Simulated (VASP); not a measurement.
# WSe2 (P6_3/mmc) in VASP: notebook, part 2 of 3

VASP 6.6.1. The steps go on from the part before.

## 3. Single point, PBEsol

The input, INCAR:

```
PREC = Accurate
ENCUT = 520
EDIFF = 1E-7
ISMEAR = -1
SIGMA = 0.08
LREAL = F
LASPH = T
NELM = 100
ALGO = Normal
ISIF = 2
LWAVE = F
LCHARG = T
GGA = PS
LELF = T
LVHAR = T
NBANDS = 35
```

The input, KPOINTS:

```
regular mesh
0
Gamma
  10 10 4
```

The input, POSCAR:

```
WSe2
1.0
    3.2711589022      0.0000000000      0.0000000000
   -1.6355794511      2.8329067091      0.0000000000
    0.0000000000      0.0000000000     13.2228302131
W Se
2 4
Direct
    0.3333333333      0.6666666667      0.2500000000
    0.6666666667      0.3333333333      0.7500000000
    0.3333333333      0.6666666667      0.6233887561
    0.6666666667      0.3333333333      0.1233887561
    0.3333333333      0.6666666667      0.8766112439
    0.6666666667      0.3333333333      0.3766112439
```

Potentials or basis: VASP PAW PBE potentials, release 64 (W_sv, Se).

Started as:

```sh
$ cat potpaw_PBE.64/W_sv/POTCAR potpaw_PBE.64/Se/POTCAR > POTCAR
$ mpirun -np 1 vasp_std > vasp.out
```

OUTCAR:

```text
PREC = Accurate
   ENCUT = 520
   EDIFF = 1E-7
   ISMEAR = -1
   LREAL = F
   LASPH = T
   NELM = 100
   ISIF = 2
   GGA = PS

 ion  position               nearest neighbor table
   1  0.333  0.667  0.250-   4 2.52   6 2.52   4 2.52   6 2.52   4 2.52   6 2.52
   2  0.667  0.333  0.750-   3 2.52   5 2.52   3 2.52   5 2.52   3 2.52   5 2.52
   3  0.333  0.667  0.623-   2 2.52   2 2.52   2 2.52
   4  0.667  0.333  0.123-   1 2.52   1 2.52   1 2.52
   5  0.333  0.667  0.877-   2 2.52   2 2.52   2 2.52
   6  0.667  0.333  0.377-   1 2.52   1 2.52   1 2.52

  LATTYP: Found a hexagonal cell.
 ALAT       =     3.2711589022
 C/A-ratio  =     4.0422463746

  Lattice vectors:

 A1 = (   3.2711589022,   0.0000000000,   0.0000000000)
 A2 = (  -1.6355794511,   2.8329067091,   0.0000000000)
 A3 = (   0.0000000000,   0.0000000000,  13.2228302131)

Analysis of symmetry for initial positions (statically):
=====================================================================
 Subroutine PRICEL returns:
 Original cell was already a primitive cell.

 Routine SETGRP: Setting up the symmetry group for a
 hexagonal supercell.

 Subroutine GETGRP returns: Found 24 space group operations
 (whereof 12 operations were pure point group operations)
 out of a pool of 24 trial point group operations.

The static configuration has the point symmetry D_3d.
 The point group associated with its full space group is D_6h.

Analysis of symmetry for dynamics (positions and initial velocities):
=====================================================================
 Subroutine PRICEL returns:
 Original cell was already a primitive cell.

 Routine SETGRP: Setting up the symmetry group for a
 hexagonal supercell.

 Subroutine GETGRP returns: Found 24 space group operations
 (whereof 12 operations were pure point group operations)
 out of a pool of 24 trial point group operations.

The dynamic configuration has the point symmetry D_3d.
 The point group associated with its full space group is D_6h.

 Subroutine INISYM returns: Found 24 space group operations
 (whereof 12 operations are pure point group operations),
 and found     1 'primitive' translations

----------------------------------------------------------------------------------------

                                     Primitive cell

  volume of cell :     122.5345

  direct lattice vectors                    reciprocal lattice vectors
     3.271158902  0.000000000  0.000000000     0.305702055  0.176497164  0.000000000
    -1.635579451  2.832906709  0.000000000     0.000000000  0.352994328  0.000000000
     0.000000000  0.000000000 13.222830213     0.000000000  0.000000000  0.075626775

  length of vectors
     3.271158902  3.271158902 13.222830213     0.352994328  0.352994328  0.075626775

  position of ions in fractional coordinates (direct lattice)
     0.333333333  0.666666667  0.250000000
     0.666666667  0.333333333  0.750000000
     0.333333333  0.666666667  0.623388756
     0.666666667  0.333333333  0.123388756
     0.333333333  0.666666667  0.876611244
     0.666666667  0.333333333  0.376611244

[... 31 lines left out ...]
 ===========================================

 Found     42 irreducible k-points:

 Following reciprocal coordinates:
            Coordinates               Weight
  0.000000  0.000000  0.000000      1.000000
  0.100000 -0.000000  0.000000      6.000000
  0.200000 -0.000000  0.000000      6.000000
  0.300000  0.000000  0.000000      6.000000
  0.400000 -0.000000  0.000000      6.000000
  0.500000  0.000000  0.000000      3.000000
[... 16 lines left out ...]
  0.300000  0.100000  0.250000     24.000000
  0.400000  0.100000  0.250000     24.000000
 [... further k-points ...]
   k-points           NKPTS =     42   k-points in BZ     NKDIM =     42   number of bands    NBANDS=     35
   number of dos      NEDOS =    301   number of ions     NIONS =      6
   total plane-waves  NPLWV =  56448
   dimension x,y,z NGX =    24 NGY =   24 NGZ =   98
   dimension x,y,z NGXF=    48 NGYF=   48 NGZF=  196
   ions per type =               2   4
   NGX,Y,Z   is equivalent  to a cutoff of  12.20, 12.20, 12.32 a.u.
   NGXF,Y,Z  is equivalent  to a cutoff of  24.39, 24.39, 24.64 a.u.
 SYSTEM =  unknown system
   PREC   = accura    normal or accurate (medium, high low for compatibility)
   ISTART =      0    job   : 0-new  1-cont  2-samecut
   ICHARG =      2    charge: 1-file 2-atom 10-const
   ISPIN  =      1    spin polarized calculation?
   LNONCOLLINEAR =      F non collinear calculations
   LSORBIT =      F    spin-orbit coupling
   LASPH  =      T    aspherical Exc in radial PAW
   ENCUT  =  520.0 eV  38.22 Ry    6.18 a.u.   6.08  6.08 24.59*2*pi/ulx,y,z
   NELM   =    100;   NELMIN=  2; NELMDL= -5     # of ELM steps
   EDIFF  = 0.1E-06   stopping-criterion for ELM
   LREAL  =      F    real-space projection
   EDIFFG = 0.1E-05   stopping-criterion for IOM
   NSW    =      0    number of steps for IOM
   IBRION =     -1    ionic relax: 0-MD 1-quasi-New 2-CG
   NFREE  =      0    steps in history (QN), initial steepest desc. (CG)
   ISIF   =      2    stress and relaxation
   ISYM   =      2    0-nonsym 1-usesym 2-fastsym
   POTIM  = 0.5000    time-step for ionic-motion
   TEBEG  =    0.0;   TEEND  =   0.0 temperature during run
   PSTRESS=    0.0 pullay stress
   NELECT =      52.0000    total number of electrons
   NUPDOWN=      -1.0000    fix difference up-down
   EMIN   =  10.00;   EMAX   =-10.00  energy-range for DOS
   EFERMI =   0.00;   METHOD = LEGACY
   ISMEAR =    -1;   SIGMA  =   0.08  broadening in eV -4-tet -1-fermi 0-gaus
   EFERMI_NEDOS =   21; number of points for ismear=-14 and -15
   IALGO  =     38    algorithm
   IMIX   =      4    mixing-type and parameters
     AMIX     =   0.40;   BMIX     =  1.00
     AMIX_MAG =   1.60;   BMIX_MAG =  1.00
  volume/ion in A,a.u.               =      20.42       137.82
  Fermi-wavevector in a.u.,A,eV,Ry     =   1.230240  2.324816 20.592287  1.513490
  Thomas-Fermi vector in A             =   2.365096
   LORBIT       =      0    0 simple, 1 ext, 2 COOP (PROOUT), +10 PAW based schemes
   GGA     = PS    functional components
   LHFCALC =     F    Hartree Fock is set to
   AEXX    =    0.0000 exact exchange contribution
   IVDW    =     0    specifies the selected vdW correction
   LEPSILON=     F    determine dielectric tensor
   LRPA    =     F    only Hartree local field effects (RPA)
 non-spin polarized calculation
  energy-cutoff  :      520.00
  volume of cell :      122.53
 maximum number of plane-waves:      3346
   NGX = 13   NGY = 13   NGZ = 49

 number of electron      51.9999994 magnetization

 Free energy of the ion-electron system (eV)
  ---------------------------------------------------
  ext. energy  EPLUGINS =         0.00000000
  ---------------------------------------------------
  free energy    TOTEN  =       -46.55098902 eV

  energy without entropy =      -46.55091915  energy(sigma->0) =      -46.55095409

 E-fermi :   6.4305     XC(G=0): -10.8334

 val. band max:        5.9490951001   @ k =   0.0000   0.0000   0.0000
 cond. band min:       7.0112697257   @ k =   0.2000   0.2000   0.0000
 fundamental gap:      1.0621746257
 Fermi energy:         6.4305263938

 k-point     1 :       0.0000    0.0000    0.0000
  band No.  band energies     occupation
      1     -68.2226      2.00000
      2     -68.2226      2.00000
      3     -32.4876      2.00000
      4     -32.4875      2.00000
      5     -32.3382      2.00000
      6     -32.3382      2.00000
[... 901 lines left out ...]
     34      10.1395      0.00000
     35      10.5646      0.00000

 [... further k-points ...]

------------------------ aborting loop because EDIFF is reached ----------------------------------------

  FORCE on cell =-STRESS in cart. coord.  units (eV):
  Direction    XX          YY          ZZ          XY          YZ          ZX
  --------------------------------------------------------------------------------------
  -------------------------------------------------------------------------------------
  Total        0.2805973      0.2805973      0.3969256      0.0000000      0.0000000      0.0000000
  in kB        3.6688983      3.6688983      5.1899282      0.0000000      0.0000000      0.0000000
  external PRESSURE =       4.1759083 kB  Pullay stress =       0.0000000 kB

 VOLUME and BASIS-vectors are now :
 -----------------------------------------------------------------------------
  energy-cutoff  :      520.00
  volume of cell :      122.53
      direct lattice vectors                 reciprocal lattice vectors
     3.271158902  0.000000000  0.000000000     0.305702055  0.176497164  0.000000000
    -1.635579451  2.832906709  0.000000000     0.000000000  0.352994328  0.000000000
     0.000000000  0.000000000 13.222830213     0.000000000  0.000000000  0.075626775

 POSITION                                       TOTAL-FORCE (eV/Angst)
 -----------------------------------------------------------------------------------
     -0.00000      1.88860      3.30571         0.000000      0.000000      0.000000
      1.63558      0.94430      9.91712         0.000000     -0.000000      0.000000
     -0.00000      1.88860      8.24296        -0.000000     -0.000000     -0.060671
      1.63558      0.94430      1.63155        -0.000000      0.000000     -0.060671
     -0.00000      1.88860     11.59128         0.000000     -0.000000      0.060671
      1.63558      0.94430      4.97987        -0.000000      0.000000      0.060671
 -----------------------------------------------------------------------------------
    total drift:                               -0.000000      0.000000     -0.000000

  FREE ENERGIE OF THE ION-ELECTRON SYSTEM (eV)
  ---------------------------------------------------
  free  energy   TOTEN  =       -46.5509890214 eV

  energy  without entropy=      -46.5509191527  energy(sigma->0) =      -46.55095409
```

OSZICAR:

```text
N       E                     dE             d eps       ncg     rms          rms(c)
DAV:   1     0.498311150562E+03    0.49831E+03   -0.27856E+04  3268   0.145E+03
DAV:   2    -0.172059543162E+02   -0.51552E+03   -0.49770E+03  3422   0.391E+02
DAV:   3    -0.478382392256E+02   -0.30632E+02   -0.30079E+02  3610   0.898E+01
DAV:   4    -0.484981001603E+02   -0.65986E+00   -0.65709E+00  3513   0.135E+01
DAV:   5    -0.485068484177E+02   -0.87483E-02   -0.87369E-02  3542   0.168E+00    0.313E+01
DAV:   6    -0.469606874597E+02    0.15462E+01   -0.54611E+00  3317   0.155E+01    0.112E+01
DAV:   7    -0.467268045547E+02    0.23388E+00   -0.25420E+00  3095   0.768E+00    0.560E+00
DAV:   8    -0.465514934031E+02    0.17531E+00   -0.36824E-01  3242   0.418E+00    0.128E+00
DAV:   9    -0.465528605657E+02   -0.13672E-02   -0.59553E-02  3437   0.114E+00    0.877E-01
DAV:  10    -0.465510738246E+02    0.17867E-02   -0.13203E-02  3253   0.782E-01    0.164E-01
DAV:  11    -0.465510368682E+02    0.36956E-04   -0.16826E-03  3274   0.265E-01    0.176E-01
DAV:  12    -0.465509940185E+02    0.42850E-04   -0.60279E-05  3364   0.497E-02    0.109E-01
DAV:  13    -0.465509883589E+02    0.56596E-05   -0.70924E-05  3314   0.513E-02    0.660E-03
DAV:  14    -0.465509890324E+02   -0.67345E-06   -0.44337E-06  3559   0.110E-02    0.769E-03
DAV:  15    -0.465509890214E+02    0.10975E-07   -0.30015E-07  3073   0.304E-03
   1 F= -.46550989E+02 E0= -.46550954E+02  d E =-.698687E-04
```

Run time: 98 s. Hardware: 1 thread of AMD EPYC 9R45 (Zen 5), shared host; peak memory 0.28 GiB.

Results:

* Free energy: -46.5510 eV
* Pressure: 0.4 GPa
* Largest force: 0.061 eV/Å
* Band gap on the k mesh: 1.06 eV (least direct gap 1.85 eV)

Forces in eV/Å, atoms in the order of the input:
```
W    0.000  0.000  0.000
W    0.000  0.000  0.000
Se   0.000  0.000 -0.061
Se   0.000  0.000 -0.061
Se   0.000  0.000  0.061
Se   0.000  0.000  0.061
```

Stress tensor (GPa, compression positive):
```
0.37 0.00 0.00
0.00 0.37 0.00
0.00 0.00 0.52
```

Caveat: the PAW data sets were made with another functional, which shifts forces and pressure a little; spin-orbit coupling is left out, which moves the levels of the heavy elements; this functional lacks dispersion, which binds layers or chains, so the pressure and a relaxed spacing across them are unreliable.

[end of part 2 of 3]
